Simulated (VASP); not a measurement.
Input of a VASP 6.6.1 run:

File INCAR:

```
SYSTEM = Ni
ALGO = Normal
EDIFF = 1E-7
ENCUT = 520
GGA = PS
ISIF = 2
ISMEAR = -1
ISYM = 0
LASPH = .TRUE.
LCHARG = .FALSE.
LREAL = .FALSE.
LWAVE = .FALSE.
NBANDS = 17
NELM = 60
PREC = Accurate
SIGMA = 0.1
```

File KPOINTS:

```
k-points
0
G
  15 15 10
  0 0 0
```

The input POSCAR:

```
Ni
1.0
   -2.8999258149      2.9003090191      1.1975495662
    2.9003090191     -2.8999258149      1.1975495662
    1.5102018145      1.5102018145     -1.1968477270
Ni
2
Direct
    0.0000237669      0.9999762331      1.0000000000
    0.7499762331      0.2500237669      0.5000000000
```

Potentials or basis: VASP PAW PBE potentials, release 64 (Ni).

Run with:

```console
$ cat potpaw_PBE.64/Ni/POTCAR > POTCAR
$ mpirun -np 1 vasp_std > vasp.out
```

Task: Predict the pressure.

Result: 0.0 GPa.

Task: What does it give for the band gap on the k mesh?

Result: Zero (bands 10 and 11 overlap by 0.76 eV).

Stress tensor (GPa, compression positive):
```
-0.01  0.07  0.00
 0.07 -0.01  0.00
 0.00  0.00 -0.06
```

Caveat: the PAW data sets were made with another functional, which shifts forces and pressure a little; the run has no spin polarisation. Spin polarisation is off, so any magnetic state and its effect on volume and gap are missing.

The PBEsol single point behind this (2 atoms in its input) took 7.9 min of wall time on one MPI rank of AMD EPYC 7R13 (Zen 3). The host was shared with other jobs.
